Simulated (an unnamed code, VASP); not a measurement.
One calculation of Cl, two programs

```xyz
4
Lattice="4.0212 0.0000 0.0000 -2.0106 3.4825 0.0000 0.0000 0.0000 8.8083" Properties=species:S:1:pos:R:3 pbc="T T T"
Cl    0.0000    2.3216    3.2040
Cl    2.0106    1.1608    7.6082
Cl    2.0106    1.1608    5.6042
Cl    0.0000    2.3216    1.2001
```

Alike in both runs: functional PBEsol; k mesh 12 × 12 × 8; occupations gaussian, width 0.1 eV; no spin polarisation.

The unnamed code relaxed the structure, and its values are those at the end. VASP's run is a single point on that final structure, the one shown.

```csv
,VASP,unnamed code
version,VASP 6.6.1,unnamed code
potentials or method,"VASP PAW PBE potentials, release 64 (Cl)","scalar-relativistic, plane waves, PAW"
plane-wave cutoff (eV),500,420
valence electrons in the cell,28,28
```

|  | VASP | unnamed code | unnamed code less VASP |
| --- | --- | --- | --- |
| gap on the k mesh at the Fermi level (eV) | 1.62 | 1.57 | -0.050 |
| least direct gap on the mesh (eV) | 1.65 | 1.60 | -0.050 |
| pressure (GPa) | -0.3 | 0.0 | +0.31 |
| rms of the force components (eV/Å) | 0.093 | 0.000 | -0.0931 |

VASP's potentials were made for PBE, not for PBEsol. With one functional, cell and mesh, what is left measures potentials, basis and numerics.
